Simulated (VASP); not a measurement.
Set up this calculation in VASP 6.6.1, as the native input.

| Property | Result |
| --- | --- |
| Task | single point |
| Functional | PBE |
| Dispersion | D3(BJ) |
| Potentials or basis | VASP PAW PBE potentials, release 64 (Si, Mo_sv) |
| Cutoff | 400 eV |
| k mesh | 10 × 10 × 1 |
| Occupations | methfessel-paxton, width 0.1 eV |
| Spin | no spin polarisation |
| Dipole correction | yes |
| Further INCAR settings | ALGO = Normal; EDIFF = 1e-06; NBANDS = 31; NELMDL = -8 |

The structure of Si2Mo (d.pa) lies in POSCAR:

```
Si2Mo
1.0
    3.1805471853      0.0000000000      0.0000000000
    0.0000000000      3.1805471853      0.0000000000
    0.0000000000      0.0000000000     24.7526770487
Si Mo
4 2
Direct
    0.0000000000      0.0000000000      0.2423980238
    0.0000000000      1.0000000000      0.3442224413
    0.5000000000      0.5000000000      0.3964937622
    0.5000000000      0.5000000000      0.5052607665
    0.5000000000      0.5000000000      0.2909868215
    0.0000000000      0.0000000000      0.4480016280
```

These files were run (other wordings do the same):

INCAR

```
SYSTEM = Si2Mo
  PREC = Accurate
  ENCUT = 400
  EDIFF = 1E-6
  ISMEAR = 1
  SIGMA = 0.1
  LREAL = .FALSE.
  LASPH = .TRUE.
  NELM = 120
  ALGO = Normal
  ISIF = 2
  LWAVE = .FALSE.
  LCHARG = .TRUE.
  LDIPOL = .TRUE.
  IDIPOL = 3
  DIPOL = 0.5 0.5 0.371
  GGA = PE
  IVDW = 12
  LELF = .TRUE.
  LVHAR = .TRUE.
  LVACPOTAV = .TRUE.
  NBANDS = 31
  GGA_COMPAT = .FALSE.
  NELMDL = -8
```

KPOINTS

```
regular mesh
0
G
  10 10 1
  0 0 0
```

Potentials or basis: VASP PAW PBE potentials, release 64 (Si, Mo_sv).

Launch:

```console
$ cat potpaw_PBE.64/Si/POTCAR potpaw_PBE.64/Mo_sv/POTCAR > POTCAR
$ mpirun -np 1 vasp_std > vasp.out
```

Results of the run:

```json
{"Largest force": "1.030 eV/Å", "Band gap on the k mesh": "zero (band 22 reaches 1.42 eV, above the bottom of band 23 at 0.75 eV)", "Dispersion energy per atom": "-0.416 eV"}
```

Run time: 2.5 min on 1 thread of Intel(R) Xeon(R) Platinum 8559C (Emerald Rapids) (shared host), peak memory 0.34 GiB.
